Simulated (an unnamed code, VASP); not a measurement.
**Two plane-wave programs on AlN**

File POSCAR:

```
AlN
1.0
    3.1110021516      0.0000000000      0.0000000000
   -1.5555010758      2.6942068945      0.0000000000
    0.0000000000      0.0000000000      4.9780000000
Al N
2 2
Direct
    0.3333333333      0.6666666667      0.0000000000
    0.6666666667      0.3333333333      0.5000000000
    0.2714465002      0.6357232501      0.3956754787
    0.6047798335      0.3023899168      0.8956754787
```

Contents of INCAR.step1:

```
SYSTEM = AlN
ALGO = Normal ; EDIFF = 1E-4
ENCUT = 520 ; GGA = PE
ISMEAR = 0 ; LASPH = .TRUE.
LCHARG = .FALSE. ; LREAL = .FALSE.
LWAVE = .TRUE. ; NBANDS = 16
NELM = 100 ; PREC = Accurate
SIGMA = 0.05
```

The input INCAR.step2:

```
SYSTEM = AlN
ALGO = Normal ; EDIFF = 1E-6
ENCUT = 520 ; ISIF = 2
ISMEAR = 0 ; ISTART = 1
LASPH = .TRUE. ; LCHARG = .TRUE.
LELF = .TRUE. ; LMIXTAU = .TRUE.
LREAL = .FALSE. ; LVHAR = .TRUE.
LWAVE = .FALSE. ; METAGGA = R2SCAN
NBANDS = 16 ; NELM = 100
PREC = Accurate ; SIGMA = 0.05
```

KPOINTS

```
k-points
0
G
  12 12 6
  0 0 0
```

Input for the unnamed code:

```yaml
crystal:
  lattice:
    - [3.1110021516, 0.0, 0.0]
    - [-1.5555010758, 2.6942068945, 0.0]
    - [0.0, 0.0, 4.978]
  atoms:
    - { symbol: Al, position: [0.3333333333, 0.6666666667, 0.0] }
    - { symbol: Al, position: [0.6666666667, 0.3333333333, 0.5] }
    - { symbol: "N", position: [0.2714465002, 0.6357232501, 0.3956754787] }
    - { symbol: "N", position: [0.6047798335, 0.3023899168, 0.8956754787] }
basis:
  ecutwfc: 500
kpoints:
  mp_grid: { grid: [12, 12, 6] }
hamiltonian:
  xc: r2scan
scf:
  occupations: { method: gaussian, width: 0.05 }
output:
  forces: true
  stress: true
  eigenvalues: true
```

Change from the starting cell: all N atoms moved +0.175 Å, as atom 3 towards its neighbour atom 2 (Al) at 1.885 Å.

Alike in both runs: task single point; functional r2SCAN; k mesh 12 × 12 × 6; occupations gaussian, width 0.05 eV; no spin polarisation.

|  | VASP | unnamed code |
| --- | --- | --- |
| version | VASP 6.6.1 | unnamed code |
| potentials or method | VASP PAW PBE potentials, release 64 (Al, N) | scalar-relativistic, plane waves, PAW |
| plane-wave cutoff (eV) | 520 | 500 |
| valence electrons in the cell | 16 | 16 |

```csv
,VASP,unnamed code,unnamed code less VASP
gap on the k mesh at the Fermi level (eV),4.52,4.49,-0.038
least direct gap on the mesh (eV),4.52,4.49,-0.038
pressure (GPa),3.6,3.9,+0.27
"traceless stress, the component that is largest in VASP (GPa)",-8.48,-8.31,+0.174
rms of the force components (eV/Å),2.002,1.973,-0.0290
```

VASP's potentials were made for PBE, not for r2SCAN. Atom by atom the forces differ by 0.029 eV/Å (rms over components). With one functional, cell and mesh, what is left measures potentials, basis and numerics.

How long it took:

- unnamed code: 8.3 s of wall time on 1 thread of an AMD EPYC 9R45 (Zen 5), started by `dft run input.yaml --threads 1 --pin off --max-ram 2560MiB --backend cpu --events-out ev --progress --plain --runs-dir out`.

Each run was timed once on a host shared with other jobs, which can slow it. A run may also have computed things that aren't shown. The unnamed code was a development build. These times show the scale of the cost.
